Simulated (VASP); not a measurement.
# Lu (Pm-3m) in VASP: notebook, part 2 of 2

VASP 6.6.1. Earlier steps stand in the parts before.

## 4. Relaxation of cell and atoms, LDA

INCAR reads:

```
PREC = Accurate
ENCUT = 600
EDIFF = 1E-6
ISMEAR = -1
SIGMA = 0.1
LREAL = False
LASPH = True
NELM = 60
ALGO = Normal
ISIF = 3
LWAVE = False
LCHARG = False
GGA = CA
IBRION = 2
NSW = 80
EDIFFG = -0.01
```

KPOINTS reads:

```
regular mesh
0
Gamma
  10 10 10
```

POSCAR reads:

```
Lu
1.0
    3.1700357483      0.0000000000      0.0000000000
    0.0000000000      3.1700357483      0.0000000000
    0.0000000000      0.0000000000      3.1700357483
Lu
1
Direct
    0.0000000000      0.0000000000      0.0000000000
```

Potentials or basis: VASP PAW PBE potentials, release 64 (Lu).

The run is started by

```sh
$ cat potpaw_PBE.64/Lu/POTCAR > POTCAR
$ mpirun -np 1 vasp_std > vasp.out
```

OUTCAR:

```text
PREC = Accurate
   ENCUT = 600
   EDIFF = 1E-6
   ISMEAR = -1
   LREAL = False
   LASPH = True
   NELM = 60
   ISIF = 3
   GGA = CA
   IBRION = 2
   NSW = 80
   EDIFFG = -0.01

 ion  position               nearest neighbor table
   1  0.000  0.000  0.000-

  LATTYP: Found a simple cubic cell.
 ALAT       =     3.1700357483

  Lattice vectors:

 A1 = (   3.1700357483,   0.0000000000,   0.0000000000)
 A2 = (   0.0000000000,   3.1700357483,   0.0000000000)
 A3 = (   0.0000000000,   0.0000000000,   3.1700357483)

Analysis of symmetry for initial positions (statically):
=====================================================================
 Subroutine PRICEL returns:
 Original cell was already a primitive cell.

 Routine SETGRP: Setting up the symmetry group for a
[... 386 lines left out ...]

 E-fermi :   1.9362     XC(G=0): -11.0140

 val. band max:        1.9335695828   @ k =   0.2000   0.1000   0.1000
 cond. band min:       1.9379249622   @ k =   0.5000   0.0000   0.0000
 fundamental gap:      0.0043553794
 Fermi energy:         1.9361897786

 k-point     1 :       0.0000    0.0000    0.0000
  band No.  band energies     occupation
      1     -54.1656      2.00000
      2     -24.6443      2.00000
      3     -24.6443      2.00000
      4     -24.6443      2.00000
      5      -3.9513      2.00000
      6      -3.2781      2.00000
[... 433 lines left out ...]
      3     -24.6744      2.00000
      4     -24.6659      2.00000
      5      -3.3161      2.00000
      6      -3.3041      2.00000
[... 8 lines left out ...]
     15       5.7706      0.00000
     16       5.9833      0.00000

 [... further k-points ...]

------------------------ aborting loop because EDIFF is reached ----------------------------------------

  FORCE on cell =-STRESS in cart. coord.  units (eV):
  Direction    XX          YY          ZZ          XY          YZ          ZX
  --------------------------------------------------------------------------------------
  -------------------------------------------------------------------------------------
  Total        0.0066948      0.0066948      0.0066948      0.0000000      0.0000000      0.0000000
  in kB        0.3760204      0.3760204      0.3760204      0.0000000      0.0000000      0.0000000
  external PRESSURE =       0.3760204 kB  Pullay stress =       0.0000000 kB
[... 16 lines left out ...]
  FREE ENERGIE OF THE ION-ELECTRON SYSTEM (eV)
  ---------------------------------------------------
  free  energy   TOTEN  =        -4.3641600770 eV

  energy  without entropy=       -4.3049991248  energy(sigma->0) =       -4.33457960

 reached required accuracy - stopping structural energy minimisation
```

CONTCAR:

```text
Lu
   1.00000000000000
     3.0554707231558407   -0.0000000000000000   -0.0000000000000001
    -0.0000000000000000    3.0554707231558407   -0.0000000000000000
    -0.0000000000000000    0.0000000000000000    3.0554707231558407
  Lu
     1
Direct
     0.0000000000000000    0.0000000000000000    0.0000000000000000

  0.00000000E+00  0.00000000E+00  0.00000000E+00
```

It took 6.7 min on 1 thread of Intel Xeon 8259CL, shared host; peak memory 0.16 GiB.

Results:

- Free energy: -4.3642 eV
- Relaxed volume: 28.53 Å³/atom
- Relaxed cell: a = 3.055 Å, b = 3.055 Å, c = 3.055 Å, α = 90.00°, β = 90.00°, γ = 90.00°
- Space group after relaxing (to 0.1 Å): Pm-3m (No. 221)
- Energy gained by relaxing: 36.4 meV/atom
- Ionic steps: 7
- Pressure after relaxing: 0.0 GPa
- Band gap on the k mesh: zero (an odd number of electrons rules out a gap without spin polarisation)

The path:
| step | energy change (eV) | largest force (eV/Å) | pressure (GPa) | volume (Å³) |
| --- | --- | --- | --- | --- |
| 1 | 0.0000 | 0.0000 | -3.24 | 31.86 |
| 2 | -0.0356 | 0.0000 | -0.07 | 28.98 |
| 3 | -0.0357 | 0.0000 | -0.51 | 28.94 |
| 4 | -0.0359 | 0.0000 | -0.44 | 28.88 |
| 5 | -0.0362 | 0.0000 | -0.24 | 28.72 |
| 6 | -0.0363 | 0.0000 | 0.18 | 28.38 |
| 7 | -0.0364 | 0.0000 | 0.04 | 28.53 |

Final structure:
```yaml
crystal:
  lattice:
    - [3.05547, 0.00000, 0.00000]
    - [0.00000, 3.05547, 0.00000]
    - [0.00000, 0.00000, 3.05547]
  atoms:
    - { symbol: Lu, position: [0.00000, 0.00000, 0.00000] }
```

Levels at points of the mesh, in eV from the Fermi level:
| k point | band 9 | band 10 | band 11 | band 12 | band 13 | band 14 | band 15 | band 16 |
| --- | --- | --- | --- | --- | --- | --- | --- | --- |
| (0.00, 0.00, 0.00) | -5.17 | -5.17 | -5.17 | -5.13 | -0.64 | -0.64 | 6.83 | 6.83 |
| (0.50, 0.00, 0.00) | -5.15 | -5.11 | -5.11 | -2.70 | 0.00 | 0.25 | 3.51 | 3.51 |
| (0.50, 0.50, 0.00) | -5.18 | -5.12 | -5.10 | -2.17 | -0.11 | 4.11 | 4.11 | 4.23 |
| (0.50, 0.50, 0.50) | -5.13 | -5.13 | -5.13 | -0.65 | -0.65 | -0.65 | 6.51 | 9.06 |

Caveat: the PAW data sets were made with another functional, which shifts forces and pressure a little; spin-orbit coupling is left out, which moves the levels of the heavy elements.

## 5. Single point, LDA, non-collinear spin, zero start, spin-orbit coupling

This run uses another cell than the first one, of 28.40 Å³/atom.

INCAR reads:

```
SYSTEM = Lu
PREC = Accurate
ENCUT = 520
EDIFF = 1E-6
ISMEAR = -1
SIGMA = 0.1
LREAL = .FALSE.
LASPH = .TRUE.
NELM = 150
ALGO = Normal
ISIF = 2
LWAVE = .FALSE.
LCHARG = .FALSE.
MAGMOM = 0 0 0
LORBIT = 11
LSORBIT = .TRUE.
GGA_COMPAT = .FALSE.
LORBMOM = .TRUE.
GGA = CA
NBANDS = 36
```

KPOINTS reads:

```
Automatic mesh
0
G
  10 10 10
  0 0 0
```

POSCAR reads:

```
Lu
1.0
    3.0510203025      0.0000000000      0.0000000000
    0.0000000000      3.0510203025      0.0000000000
    0.0000000000      0.0000000000      3.0510203025
Lu
1
Direct
    0.0000000000      0.0000000000      0.0000000000
```

The run is started by

```sh
$ cat potpaw_PBE.64/Lu/POTCAR > POTCAR
$ mpirun -np 1 vasp_ncl > vasp.out
```

It took 3.2 min on 1 thread of Intel Xeon 8259CL, shared host; peak memory 0.21 GiB.

The run converged. Its results:

```yaml
Free_energy: -5.1016 eV
Pressure: -0.4 GPa
Net_moment: 0.00 μB per cell
Valence_electrons_inside_the_program's_atomic_spheres: Lu 23.37
```

Moments on the atoms (μB; x, y, z):
```
Lu  0.00 0.00 0.00
```

Caveat: the PAW data sets were made with another functional, which shifts forces and pressure a little.

## 6. Summary

| task | spin | cell | k mesh | cutoff (eV) | gap on the mesh (eV) | pressure (GPa) |
| --- | --- | --- | --- | --- | --- | --- |
| single point | off | a = 3.168 Å, 1 atom | 12 × 12 × 12 | 520 | none | -3.2 |
| single point | off | a = 3.051 Å, 1 atom | 17 × 17 × 17 | 520 | none | 0.1 |
| relaxation of cell and atoms | off | relaxed from a = 3.170 Å, 1 atom | 10 × 10 × 10 | 600 | none | 0.0 |
| single point | non-collinear, zero start, SOC | a = 3.051 Å, 1 atom | 10 × 10 × 10 | 520 | - | -0.4 |

Alike in all rows: level LDA; potentials or basis VASP PAW PBE potentials, release 64 (Lu); smearing fermi-dirac 0.1 eV.

Caveats: the PAW data sets were made with another functional, which shifts forces and pressure a little; spin-orbit coupling is left out, which moves the levels of the heavy elements (at least some runs); the cell stands under tension (at least some runs).

Absolute energies hang on the potentials; compare differences alone.

The gap in the log of VASP goes by the Fermi energy; the results here count the filled bands.